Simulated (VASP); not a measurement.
# CO2 (Pa-3) in VASP: notebook, part 3 of 3

VASP 6.6.1. The steps go on from the part before.

## (5) Relaxation of the atoms, PBE+D3(BJ) (17.09 Å³/atom)

This run uses another cell than the first one, of 17.09 Å³/atom.

Input file INCAR:

```
PREC = Accurate
ENCUT = 520
EDIFF = 1E-7
ISMEAR = 0
SIGMA = 0.02
LREAL = False
LASPH = True
NELM = 60
ALGO = Normal
ISIF = 2
LWAVE = False
LCHARG = False
GGA = PE
IVDW = 12
IBRION = 2
NSW = 50
EDIFFG = -0.01
```

Input file KPOINTS:

```
Automatic mesh
0
Gamma
  4 4 4
```

Input file POSCAR:

```
CO2
1.0
    5.8976406200      0.0000000000      0.0000000000
    0.0000000000      5.8976406200      0.0000000000
    0.0000000000      0.0000000000      5.8976406200
C O
4 8
Direct
    0.0000000000      0.0000000000      0.0000000000
    0.5000000000      0.0000000000      0.5000000000
    0.5000000000      0.5000000000      0.0000000000
    0.0000000000      0.5000000000      0.5000000000
    0.1158895899      0.1158895899      0.1158895899
    0.3841104101      0.8841104101      0.6158895899
    0.6158895899      0.3841104101      0.8841104101
    0.8841104101      0.6158895899      0.3841104101
    0.8841104101      0.8841104101      0.8841104101
    0.6158895899      0.1158895899      0.3841104101
    0.3841104101      0.6158895899      0.1158895899
    0.1158895899      0.3841104101      0.6158895899
```

Potentials or basis: VASP PAW PBE potentials, release 64 (C, O).

Run with:

```
$ cat potpaw_PBE.64/C/POTCAR potpaw_PBE.64/O/POTCAR > POTCAR
$ mpirun -np 1 vasp_std > vasp.out
```

OUTCAR:

```text
PREC = Accurate
   ENCUT = 520
   EDIFF = 1E-7
   ISMEAR = 0
   LREAL = False
   LASPH = True
   NELM = 60
   ISIF = 2
   GGA = PE
   IVDW = 12
   IBRION = 2
   NSW = 50
   EDIFFG = -0.01
 IVDW          = 12

 ion  position               nearest neighbor table
   1  0.000  0.000  0.000-   5 1.18   9 1.18
   2  0.500  0.000  0.500-   6 1.18  10 1.18
   3  0.500  0.500  0.000-   7 1.18  11 1.18
   4  0.000  0.500  0.500-   8 1.18  12 1.18
   5  0.116  0.116  0.116-   1 1.18
   6  0.384  0.884  0.616-   2 1.18
   7  0.616  0.384  0.884-   3 1.18
   8  0.884  0.616  0.384-   4 1.18
   9  0.884  0.884  0.884-   1 1.18
  10  0.616  0.116  0.384-   2 1.18
  11  0.384  0.616  0.116-   3 1.18
  12  0.116  0.384  0.616-   4 1.18

  LATTYP: Found a simple cubic cell.
 ALAT       =     5.8976406200

  Lattice vectors:

 A1 = (   5.8976406200,   0.0000000000,   0.0000000000)
 A2 = (   0.0000000000,   5.8976406200,   0.0000000000)
 A3 = (   0.0000000000,   0.0000000000,   5.8976406200)

Analysis of symmetry for initial positions (statically):
=====================================================================
 Subroutine PRICEL returns:
 Original cell was already a primitive cell.

[... 151 lines left out ...]
  Fermi-wavevector in a.u.,A,eV,Ry     =   1.110341  2.098241 16.774051  1.232858
  Thomas-Fermi vector in A             =   2.246892
   LORBIT       =      0    0 simple, 1 ext, 2 COOP (PROOUT), +10 PAW based schemes
   GGA     = PE    functional components
   LHFCALC =     F    Hartree Fock is set to
   AEXX    =    0.0000 exact exchange contribution
   IVDW    =    12    specifies the selected vdW correction
   LEPSILON=     F    determine dielectric tensor
   LRPA    =     F    only Hartree local field effects (RPA)
 conjugate gradient relaxation of ions
 non-spin polarized calculation
 Gauss-broadening in eV      SIGMA  =   0.02
  energy-cutoff  :      520.00
  volume of cell :      205.13
 maximum number of plane-waves:      5552
 NGX is ok and might be reduce to    48

--------------------------------------- Ionic step        1  -------------------------------------------

 number of electron      63.9999960 magnetization

 Free energy of the ion-electron system (eV)
  ---------------------------------------------------
  ext. energy  EPLUGINS =         0.00000000
  ---------------------------------------------------
  free energy    TOTEN  =       -92.24054791 eV

  energy without entropy =      -92.24054791  energy(sigma->0) =      -92.24054791

------------------------ aborting loop because EDIFF is reached ----------------------------------------

 Edisp (eV)   -0.69934

 E8    (eV) :    -0.1754
[... 91 lines left out ...]
--------------------------------------- Ionic step        3  -------------------------------------------

 number of electron      63.9999947 magnetization

 Free energy of the ion-electron system (eV)
  ---------------------------------------------------
  ext. energy  EPLUGINS =         0.00000000
  ---------------------------------------------------
  free energy    TOTEN  =       -92.26882422 eV

  energy without entropy =      -92.26882422  energy(sigma->0) =      -92.26882422

 E-fermi :  -4.2888     XC(G=0):  -7.2158

 val. band max:       -4.4341869366   @ k =   0.0000   0.0000   0.0000
 cond. band min:       2.1777933796   @ k =   0.0000   0.0000   0.0000
 fundamental gap:      6.6119803163
 Fermi energy:        -4.2887967998

 k-point     1 :       0.0000    0.0000    0.0000
  band No.  band energies     occupation
      1     -24.7995      2.00000
      2     -24.6785      2.00000
      3     -24.6785      2.00000
      4     -24.6785      2.00000
      5     -23.7185      2.00000
      6     -23.7185      2.00000
[... 494 lines left out ...]
  FREE ENERGIE OF THE ION-ELECTRON SYSTEM (eV)
  ---------------------------------------------------
  free  energy   TOTEN  =       -92.9675374817 eV

  energy  without entropy=      -92.9675374817  energy(sigma->0) =      -92.96753748

 reached required accuracy - stopping structural energy minimisation
```

CONTCAR:

```text
CO2
   1.00000000000000
     5.8976406199999998    0.0000000000000000    0.0000000000000000
     0.0000000000000000    5.8976406199999998    0.0000000000000000
     0.0000000000000000    0.0000000000000000    5.8976406199999998
  C               O
     4     8
Direct
     0.0000000000000000    0.0000000000000000    0.0000000000000000
     0.5000000000000000    0.0000000000000000    0.5000000000000000
     0.5000000000000000    0.5000000000000000    0.0000000000000000
     0.0000000000000000    0.5000000000000000    0.5000000000000000
     0.1150768544650247    0.1150768544650247    0.1150768544650247
     0.3849231455349753    0.8849231455349753    0.6150768544650247
     0.6150768544650247    0.3849231455349753    0.8849231455349753
     0.8849231455349753    0.6150768544650247    0.3849231455349753
     0.8849231455349753    0.8849231455349753    0.8849231455349753
     0.6150768544650247    0.1150768544650247    0.3849231455349753
     0.3849231455349753    0.6150768544650247    0.1150768544650247
     0.1150768544650247    0.3849231455349753    0.6150768544650247

  0.00000000E+00  0.00000000E+00  0.00000000E+00
  0.00000000E+00  0.00000000E+00  0.00000000E+00
  0.00000000E+00  0.00000000E+00  0.00000000E+00
  0.00000000E+00  0.00000000E+00  0.00000000E+00
  0.00000000E+00  0.00000000E+00  0.00000000E+00
  0.00000000E+00  0.00000000E+00  0.00000000E+00
  0.00000000E+00  0.00000000E+00  0.00000000E+00
  0.00000000E+00  0.00000000E+00  0.00000000E+00
  0.00000000E+00  0.00000000E+00  0.00000000E+00
  0.00000000E+00  0.00000000E+00  0.00000000E+00
  0.00000000E+00  0.00000000E+00  0.00000000E+00
  0.00000000E+00  0.00000000E+00  0.00000000E+00
```

Wall time 6.6 min (1 thread of Oxide Virtual Turin-like, shared host); peak memory 0.33 GiB.

Results:

```
Free energy                : -92.9675 eV
Energy gained by relaxing  : 2.3 meV/atom
Ionic steps                : 3
Pressure after relaxing    : -0.6 GPa
Band gap on the k mesh     : 6.61 eV
Dispersion energy per atom : -0.058 eV
```

Forces in eV/Å, atoms in the order of the input:
```
C    0.000  0.000  0.000
C    0.000  0.000  0.000
C    0.000  0.000  0.000
C    0.000  0.000  0.000
O    0.001  0.001  0.001
O   -0.001 -0.001  0.001
O    0.001 -0.001 -0.001
O   -0.001  0.001 -0.001
O   -0.001 -0.001 -0.001
O    0.001  0.001 -0.001
O   -0.001  0.001  0.001
O    0.001 -0.001  0.001
```

Step by step:
```tsv
step	energy change (eV)	largest force (eV/Å)	pressure (GPa)
1	0.0000	0.8264	-2.65
2	0.4140	3.6260	7.86
3	-0.0277	0.0026	-0.64
```

Final structure:
```
C O
1.0
     5.89764    0.00000    0.00000
     0.00000    5.89764    0.00000
     0.00000    0.00000    5.89764
C O
4 8
Cartesian
  0.0000 0.0000 0.0000
  2.9488 0.0000 2.9488
  2.9488 2.9488 0.0000
  0.0000 2.9488 2.9488
  0.6787 0.6787 0.6787
  2.2701 5.2190 3.6275
  3.6275 2.2701 5.2190
  5.2190 3.6275 2.2701
  5.2190 5.2190 5.2190
  3.6275 0.6787 2.2701
  2.2701 3.6275 0.6787
  0.6787 2.2701 3.6275
```

## (6) The runs side by side

| task | cell | k mesh | cutoff (eV) | smearing | gap on the mesh (eV) | pressure (GPa) | largest force (eV/Å) |
| --- | --- | --- | --- | --- | --- | --- | --- |
| single point | a = 5.152 Å, 12 atoms, atomic positions A | 6 × 6 × 6 | 520 | gaussian 0.02 eV | 7.14 | 7.8 | 0.65 |
| relaxation of cell and atoms | relaxed to 5.9 GPa from a = 5.154 Å, 12 atoms, atomic positions A | 4 × 4 × 4 | 600 | gaussian 0.1 eV | 7.07 | 5.3 | 0.02 |
| relaxation of cell and atoms | relaxed to 5.9 GPa from a = 5.630 Å, 12 atoms, atomic positions B | 4 × 4 × 4 | 600 | gaussian 0.1 eV | 7.10 | 6.0 | 0.01 |
| relaxation of the atoms | atoms relaxed from a = 5.898 Å, 12 atoms, atomic positions C | 4 × 4 × 4 | 520 | gaussian 0.02 eV | 6.61 | -0.6 | - |

Alike in all rows: level PBE+D3(BJ); potentials or basis VASP PAW PBE potentials, release 64 (C, O); no spin polarisation.

Caveats: the cell is relaxed towards a set pressure, so the run minimises the enthalpy, not the energy (at least some runs); the cell stands under pressure (at least some runs); the volume moved by over 15 % at a fixed basis, so the end points are rough (at least some runs).

Absolute energies hang on the potentials; compare differences alone.
